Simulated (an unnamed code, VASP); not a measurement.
## One calculation of SnSe2, two programs

```
CELL_PARAMETERS angstrom
5.30276 0.00000 0.00000
0.00000 5.30276 0.00000
0.00000 0.00000 5.01884
ATOMIC_POSITIONS crystal
Sn 0.00000 0.00000 0.50000
Se 0.50000 0.00000 0.50000
Se 0.00000 0.50000 0.50000
```

Alike in both runs: task relaxation of cell and atoms; functional PBE; k mesh 10 × 10 × 10; occupations gaussian, width 0.1 eV; no spin polarisation.

```csv
,VASP,unnamed code
version,VASP 6.6.1,unnamed code
potentials or method,"VASP PAW PBE potentials, release 64 (Sn_d, Se)","scalar-relativistic, plane waves, PAW"
plane-wave cutoff (eV),600,420
valence electrons in the cell,26,46
```

The unnamed code gave:

- gap on the k mesh at the Fermi level, each at its own relaxed structure (eV): none
- relaxed volume (Å³/atom): 55.93
- relaxed length of the cell vector where the two differ most in proportion (Å): 6.048

Question: Estimate VASP's values.

Answer: gap on the k mesh at the Fermi level, each at its own relaxed structure (eV): none; relaxed volume (Å³/atom): 60.17; relaxed length of the cell vector where the two differ most in proportion (Å): 6.502.

A gap of «none» marks a metal or a gap that the smearing closes. One of these differences is far larger than is usual between the two programs; its cause wasn't traced. VASP's potentials hold 26 valence electrons a cell and the unnamed code's 46, so a difference there can come from the potentials and not from the codes. The unnamed code's warnings: xc potential rough in thin density.

Noted on VASP's run: the volume moved by over 15 %.

How long it took:

- unnamed code: 5.8 min of wall time on 1 thread of an Arm Neoverse V2, started by `dft run input.yaml --threads 1 --pin off --max-ram 2560MiB --backend cpu --events-out ev --progress --plain --runs-dir out`.

Each time is that of a single run on a host shared with other jobs, which can slow it. The unnamed code's time covers its whole relaxation, of 11 steps. The unnamed code was a development build. These times show the scale of the cost.
